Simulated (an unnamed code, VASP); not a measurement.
**Two plane-wave programs on Cs3Yb**

```
CELL_PARAMETERS angstrom
10.84644 0.00000 0.00000
0.00000 5.42322 0.00000
0.00000 0.00000 5.42322
ATOMIC_POSITIONS crystal
Yb 0.00000 0.00000 0.00000
Yb 0.50000 0.00000 0.00000
Cs 0.00000 0.50000 0.50000
Cs 0.50000 0.50000 0.50000
Cs 0.25000 0.00000 0.50000
Cs 0.75000 0.00000 0.50000
Cs 0.25000 0.50000 0.00000
Cs 0.75000 0.50000 0.00000
```

Alike in both runs: functional PBE; k mesh 3 × 5 × 5; collinear spin.

The unnamed code relaxed the structure, and its values are those at the end. VASP's run is a single point on that final structure, the one shown.

|  | VASP | unnamed code |
| --- | --- | --- |
| version | VASP 6.6.1 | unnamed code |
| potentials or method | VASP PAW PBE potentials, release 64 (Yb, Cs_sv), cutoff 520 eV | PAW plane waves |
| occupations | fermi-dirac, width 0.1 eV | fermi-dirac |
| valence electrons in the cell | 102 | 102 |

```csv
,VASP,unnamed code,unnamed code less VASP
pressure (GPa),7.0,7.0,-0.07
net moment per atom (μB),0.00,0.00,0.000
```

The unnamed code's warnings: no starting moments, stress scf threshold loose.

Spin-orbit coupling is off throughout.

Cost of the runs:

- unnamed code: 62 s of wall time on 2 threads of an Intel Xeon Platinum 8259CL (Skylake/Cascade Lake), started by `dft run input.yaml --threads 2 --pin off --max-ram 4096MiB --backend cpu --events-out ev --progress --plain --runs-dir out`.

Each time is that of a single run on a shared host, so it is rough. The unnamed code's time covers its whole relaxation. The unnamed code was a development build. These times show the scale of the cost.
